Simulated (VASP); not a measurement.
# Ga2O3 (C2/m) in VASP: settings compared

Aim: see how the results for Ga2O3 move with the level of theory and the settings. Levels: revPBE, PBE, revPBE+D4. Tasks: single point.

Program: VASP 6.6.1. These are calculated values, not measurements. Logs are shortened: lines on timing, memory, paths and dates and some standing lists are left out, and cuts for length are marked.

## Step 1: The cell of the first run

Symmetry: C2/m, No. 12, monoclinic system. Conventional cell: a = 11.965 Å, b = 2.975 Å, c = 5.680 Å, α = 90.00°, β = 103.83°, γ = 90.00°. Ga (site symmetry m) has 6 O at 1.90 to 2.03 Å within 2.5 Å. Ga (site symmetry m) has 4 O at 1.80 to 1.83 Å within 2.4 Å. O (site symmetry m) has 3 Ga at 1.80 to 1.90 Å within 2.4 Å. Within 2.4 Å of O (site symmetry m) lie 4 Ga at 1.83 to 2.03 Å. Within 2.4 Å of O (site symmetry m) lie 3 Ga at 1.80 to 1.90 Å.

## Step 2: Single point, revPBE

The input, INCAR:

```
PREC     = Accurate       # precision mode
ENCUT    = 520            # plane-wave cutoff, eV
EDIFF    = 1E-7           # SCF threshold, eV
ISMEAR   = -1             # smearing method
SIGMA    = 0.05           # smearing width, eV
LREAL    = False          # projectors in reciprocal space
LASPH    = True           # aspherical terms in the spheres
NELM     = 100            # most SCF steps
ALGO     = Normal         # electronic algorithm
ISIF     = 2              # what is computed and relaxed
LWAVE    = False          # write WAVECAR
LCHARG   = True           # write CHGCAR
GGA      = RE             # functional
LELF     = True           # ELF
LVHAR    = True         
NBANDS   = 55             # bands
```

The input, KPOINTS:

```
Automatic mesh
0
Gamma
  9 9 5
```

The input, POSCAR:

```
Ga2O3
1.0
    5.9823323659     -1.4875504854      0.0000000000
    5.9823323659      1.4875504854      0.0000000000
   -1.3576954693      0.0000000000      5.5150783517
Ga O
4 6
Direct
    0.3413400000      0.3413400000      0.6859800000
    0.6586600000      0.6586600000      0.3140200000
    0.9095000000      0.9095000000      0.2054000000
    0.0905000000      0.0905000000      0.7946000000
    0.5041000000      0.5041000000      0.7434000000
    0.4959000000      0.4959000000      0.2566000000
    0.8267000000      0.8267000000      0.4368000000
    0.1733000000      0.1733000000      0.5632000000
    0.8355000000      0.8355000000      0.8902000000
    0.1645000000      0.1645000000      0.1098000000
```

Potentials or basis: VASP PAW PBE potentials, release 64 (Ga_d, O).

Run with:

```
cat potpaw_PBE.64/Ga_d/POTCAR potpaw_PBE.64/O/POTCAR > POTCAR
mpirun -np 1 vasp_std > vasp.out
```

OUTCAR:

```text
PREC = Accurate
   ENCUT = 520
   EDIFF = 1E-7
   ISMEAR = -1
   LREAL = False
   LASPH = True
   NELM = 100
   ISIF = 2
   GGA = RE

 ion  position               nearest neighbor table
   1  0.341  0.341  0.686-   5 1.90   9 1.90   9 1.90   8 1.96   7 2.03   7 2.03
   2  0.659  0.659  0.314-   6 1.90  10 1.90  10 1.90   7 1.96   8 2.03   8 2.03
   3  0.910  0.910  0.205-   6 1.80   6 1.80   9 1.80   7 1.83
   4  0.090  0.090  0.795-   5 1.80   5 1.80  10 1.80   8 1.83
   5  0.504  0.504  0.743-   4 1.80   4 1.80   1 1.90
   6  0.496  0.496  0.257-   3 1.80   3 1.80   2 1.90
   7  0.827  0.827  0.437-   3 1.83   2 1.96   1 2.03   1 2.03
   8  0.173  0.173  0.563-   4 1.83   1 1.96   2 2.03   2 2.03
   9  0.836  0.836  0.890-   3 1.80   1 1.90   1 1.90
  10  0.164  0.164  0.110-   4 1.80   2 1.90   2 1.90

  LATTYP: Found a base centered monoclinic cell.
 ALAT       =    11.9646647318
 B/A-ratio  =     0.2486572785
 C/A-ratio  =     0.4747093499
 COS(beta)  =    -0.2390419096

  Lattice vectors:

 A1 = (   5.9823323659,  -1.4875504854,   0.0000000000)
 A2 = (   5.9823323659,   1.4875504854,   0.0000000000)
 A3 = (  -1.3576954693,   0.0000000000,   5.5150783517)

Analysis of symmetry for initial positions (statically):
=====================================================================
 Subroutine PRICEL returns:
 Original cell was already a primitive cell.

 Routine SETGRP: Setting up the symmetry group for a
 base centered monoclinic supercell.

 Subroutine GETGRP returns: Found  4 space group operations
 (whereof  4 operations were pure point group operations)
 out of a pool of  4 trial point group operations.

The static configuration has the point symmetry C_2h.

Analysis of symmetry for dynamics (positions and initial velocities):
=====================================================================
 Subroutine PRICEL returns:
 Original cell was already a primitive cell.

 Routine SETGRP: Setting up the symmetry group for a
 base centered monoclinic supercell.

 Subroutine GETGRP returns: Found  4 space group operations
 (whereof  4 operations were pure point group operations)
 out of a pool of  4 trial point group operations.

The dynamic configuration has the point symmetry C_2h.

 Subroutine INISYM returns: Found  4 space group operations
 (whereof  4 operations are pure point group operations),
 and found     1 'primitive' translations

----------------------------------------------------------------------------------------

                                     Primitive cell

  volume of cell :      98.1576

  direct lattice vectors                    reciprocal lattice vectors
     5.982332366 -1.487550485  0.000000000     0.083579442 -0.336123046  0.020575488
     5.982332366  1.487550485  0.000000000     0.083579442  0.336123046  0.020575488
    -1.357695469  0.000000000  5.515078352     0.000000000  0.000000000  0.181321087

  length of vectors
     6.164503790  6.164503790  5.679738217     0.346969128  0.346969128  0.181321087

  position of ions in fractional coordinates (direct lattice)
     0.341340000  0.341340000  0.685980000
     0.658660000  0.658660000  0.314020000
     0.909500000  0.909500000  0.205400000
     0.090500000  0.090500000  0.794600000
     0.504100000  0.504100000  0.743400000
     0.495900000  0.495900000  0.256600000
     0.826700000  0.826700000  0.436800000
     0.173300000  0.173300000  0.563200000
     0.835500000  0.835500000  0.890200000
     0.164500000  0.164500000  0.109800000

  ion indices of the primitive-cell ions
   primitive index   ion index
                 1           1
                 2           2
                 3           3
                 4           4
                 5           5
                 6           6
                 7           7
                 8           8
                 9           9
                10          10

----------------------------------------------------------------------------------------

 KPOINTS: Automatic mesh

Automatic generation of k-mesh.
 Grid dimensions read from file:
 generate k-points for:    9    9    5

 Generating k-lattice:

  Cartesian coordinates                     Fractional coordinates (reciprocal lattice)
     0.009286605 -0.037347005  0.002286165     0.111111111  0.000000000 -0.000000000
     0.009286605  0.037347005  0.002286165     0.000000000  0.111111111 -0.000000000
     0.000000000  0.000000000  0.036264217     0.000000000  0.000000000  0.200000000

  Length of vectors
     0.038552125  0.038552125  0.036264217

  Shift w.r.t. Gamma in fractional coordinates (k-lattice)
     0.000000000  0.000000000  0.000000000

 Subroutine IBZKPT returns following result:
 ===========================================

 Found    115 irreducible k-points:

 Following reciprocal coordinates:
            Coordinates               Weight
  0.000000  0.000000  0.000000      1.000000
  0.111111  0.000000  0.000000      4.000000
  0.222222 -0.000000 -0.000000      4.000000
  0.333333  0.000000 -0.000000      4.000000
  0.444444 -0.000000 -0.000000      4.000000
  0.111111  0.111111  0.000000      2.000000
[... 16 lines left out ...]
 -0.333333  0.333333  0.000000      2.000000
  0.444444  0.444444 -0.000000      2.000000
 [... further k-points ...]
   k-points           NKPTS =    115   k-points in BZ     NKDIM =    115   number of bands    NBANDS=     55
   number of dos      NEDOS =    301   number of ions     NIONS =     10
   total plane-waves  NPLWV =  96768
   dimension x,y,z NGX =    48 NGY =   48 NGZ =   42
   dimension x,y,z NGXF=    96 NGYF=   96 NGZF=   84
   ions per type =               4   6
   NGX,Y,Z   is equivalent  to a cutoff of  12.94, 12.94, 12.29 a.u.
   NGXF,Y,Z  is equivalent  to a cutoff of  25.89, 25.89, 24.59 a.u.
 SYSTEM =  unknown system
   PREC   = accura    normal or accurate (medium, high low for compatibility)
   ISTART =      0    job   : 0-new  1-cont  2-samecut
   ICHARG =      2    charge: 1-file 2-atom 10-const
   ISPIN  =      1    spin polarized calculation?
   LNONCOLLINEAR =      F non collinear calculations
   LSORBIT =      F    spin-orbit coupling
   LASPH  =      T    aspherical Exc in radial PAW
   ENCUT  =  520.0 eV  38.22 Ry    6.18 a.u.  11.46 11.46 10.56*2*pi/ulx,y,z
   NELM   =    100;   NELMIN=  2; NELMDL= -5     # of ELM steps
   EDIFF  = 0.1E-06   stopping-criterion for ELM
   LREAL  =      F    real-space projection
   EDIFFG = 0.1E-05   stopping-criterion for IOM
   NSW    =      0    number of steps for IOM
   IBRION =     -1    ionic relax: 0-MD 1-quasi-New 2-CG
   NFREE  =      0    steps in history (QN), initial steepest desc. (CG)
   ISIF   =      2    stress and relaxation
   ISYM   =      2    0-nonsym 1-usesym 2-fastsym
   POTIM  = 0.5000    time-step for ionic-motion
   TEBEG  =    0.0;   TEEND  =   0.0 temperature during run
   PSTRESS=    0.0 pullay stress
   NELECT =      88.0000    total number of electrons
   NUPDOWN=      -1.0000    fix difference up-down
   EMIN   =  10.00;   EMAX   =-10.00  energy-range for DOS
   EFERMI =   0.00;   METHOD = LEGACY
   ISMEAR =    -1;   SIGMA  =   0.05  broadening in eV -4-tet -1-fermi 0-gaus
   EFERMI_NEDOS =   21; number of points for ismear=-14 and -15
   IALGO  =     38    algorithm
   IMIX   =      4    mixing-type and parameters
     AMIX     =   0.40;   BMIX     =  1.00
     AMIX_MAG =   1.60;   BMIX_MAG =  1.00
  volume/ion in A,a.u.               =       9.82        66.24
  Fermi-wavevector in a.u.,A,eV,Ry     =   1.578560  2.983046 33.903698  2.491851
  Thomas-Fermi vector in A             =   2.679072
   LORBIT       =      0    0 simple, 1 ext, 2 COOP (PROOUT), +10 PAW based schemes
   GGA     = RE    functional components
   LHFCALC =     F    Hartree Fock is set to
   AEXX    =    0.0000 exact exchange contribution
   IVDW    =     0    specifies the selected vdW correction
   LEPSILON=     F    determine dielectric tensor
   LRPA    =     F    only Hartree local field effects (RPA)
 non-spin polarized calculation
  energy-cutoff  :      520.00
  volume of cell :       98.16
 maximum number of plane-waves:      2667
 NGX is ok and might be reduce to    48

 number of electron      88.0000009 magnetization

 Free energy of the ion-electron system (eV)
  ---------------------------------------------------
  ext. energy  EPLUGINS =         0.00000000
  ---------------------------------------------------
  free energy    TOTEN  =       -55.11197314 eV

  energy without entropy =      -55.11197314  energy(sigma->0) =      -55.11197314

 E-fermi :   5.7437     XC(G=0): -11.8008

 val. band max:        4.6193974061   @ k =  -0.4444   0.4444   0.4000
 cond. band min:       7.7063991816   @ k =   0.0000   0.0000   0.0000
 fundamental gap:      3.0870017755
 Fermi energy:         5.7437362249

 k-point     1 :       0.0000    0.0000    0.0000
  band No.  band energies     occupation
      1     -14.8292      2.00000
      2     -13.5303      2.00000
      3     -13.4968      2.00000
      4     -13.3638      2.00000
      5     -12.8431      2.00000
      6     -12.8317      2.00000
[... 47 lines left out ...]
     54      17.6634      0.00000
     55      17.9957      0.00000

 k-point     2 :       0.1111    0.0000    0.0000
  band No.  band energies     occupation
      1     -14.7230      2.00000
      2     -13.5059      2.00000
      3     -13.4835      2.00000
      4     -13.2864      2.00000
      5     -12.8451      2.00000
      6     -12.8312      2.00000
[... 47 lines left out ...]
     54      16.9090      0.00000
     55      17.0542      0.00000

 k-point     3 :       0.2222   -0.0000   -0.0000
  band No.  band energies     occupation
      1     -14.4282      2.00000
      2     -13.4654      2.00000
      3     -13.3787      2.00000
      4     -13.1565      2.00000
      5     -12.8476      2.00000
      6     -12.8298      2.00000
[... 1152 lines left out ...]
 k-point    23 :      -0.3333    0.3333    0.0000
  band No.  band energies     occupation
      1     -13.7545      2.00000
      2     -13.7293      2.00000
      3     -13.2273      2.00000
      4     -13.0921      2.00000
      5     -12.8265      2.00000
      6     -12.8249      2.00000
[... 47 lines left out ...]
     54      16.5316      0.00000
     55      16.7788      0.00000

 k-point    24 :       0.4444    0.4444   -0.0000
  band No.  band energies     occupation
      1     -14.4699      2.00000
      2     -14.2225      2.00000
      3     -13.5072      2.00000
      4     -13.0480      2.00000
      5     -12.8574      2.00000
      6     -12.8358      2.00000
[... 47 lines left out ...]
     54      17.4691      0.00000
     55      17.7774      0.00000

 [... further k-points ...]

------------------------ aborting loop because EDIFF is reached ----------------------------------------

  FORCE on cell =-STRESS in cart. coord.  units (eV):
  Direction    XX          YY          ZZ          XY          YZ          ZX
  --------------------------------------------------------------------------------------
  -------------------------------------------------------------------------------------
  Total       17.3477729     19.3476215     17.6578821      0.0000000      0.0000000      0.2715955
  in kB      283.1590042    315.8015303    288.2207607      0.0000000      0.0000000      4.4331172
  external PRESSURE =     295.7270984 kB  Pullay stress =       0.0000000 kB

 VOLUME and BASIS-vectors are now :
 -----------------------------------------------------------------------------
  energy-cutoff  :      520.00
  volume of cell :       98.16
      direct lattice vectors                 reciprocal lattice vectors
     5.982332366 -1.487550485  0.000000000     0.083579442 -0.336123046  0.020575488
     5.982332366  1.487550485  0.000000000     0.083579442  0.336123046  0.020575488
    -1.357695469  0.000000000  5.515078352     0.000000000  0.000000000  0.181321087

 POSITION                                       TOTAL-FORCE (eV/Angst)
 -----------------------------------------------------------------------------------
      3.15267      0.00000      3.78323         0.050540      0.000000     -0.182645
      7.45430      0.00000      1.73184        -0.050540      0.000000      0.182645
     10.60299      0.00000      1.13280        -0.305777      0.000000     -0.050452
      0.00398      0.00000      4.38228         0.305777      0.000000      0.050452
      5.02208      0.00000      4.09991        -0.463636      0.000000     -0.186365
      5.58489      0.00000      1.41517         0.463636      0.000000      0.186365
      9.29815      0.00000      2.40899         0.127120      0.000000      0.123828
      1.30882      0.00000      3.10609        -0.127120      0.000000     -0.123828
      8.78786      0.00000      4.90952        -0.652484      0.000000      0.136932
      1.81911      0.00000      0.60556         0.652484      0.000000     -0.136932
 -----------------------------------------------------------------------------------
    total drift:                                0.000000      0.000000      0.000000

  FREE ENERGIE OF THE ION-ELECTRON SYSTEM (eV)
  ---------------------------------------------------
  free  energy   TOTEN  =       -55.1119731445 eV

  energy  without entropy=      -55.1119731445  energy(sigma->0) =      -55.11197314
```

Wall time 14 min (1 thread of AMD EPYC 9R45 (Zen 5), shared host); peak memory 0.57 GiB.

What came out:

```yaml
Free_energy: -55.1120 eV
Pressure: 29.6 GPa
Largest_force: 0.667 eV/Å
Band_gap_on_the_k_mesh: 3.09 eV
```

Forces in eV/Å, atoms in the order of the input:
```
Ga   0.051  0.000 -0.183
Ga  -0.051  0.000  0.183
Ga  -0.306  0.000 -0.050
Ga   0.306  0.000  0.050
O   -0.464  0.000 -0.186
O    0.464  0.000  0.186
O    0.127  0.000  0.124
O   -0.127  0.000 -0.124
O   -0.652  0.000  0.137
O    0.652  0.000 -0.137
```

Levels at points of the mesh, in eV from the valence-band top:
| k point | band 42 | band 43 | band 44 | band 45 | band 46 | band 47 |
| --- | --- | --- | --- | --- | --- | --- |
| (0.00, 0.00, 0.00) | -0.48 | -0.27 | 0.00 | 3.09 | 6.33 | 7.23 |

Caveat: the cell stands under pressure; the PAW data sets were made with another functional, which shifts forces and pressure a little. A k mesh can miss the band edges.

[end of part 1 of 2]
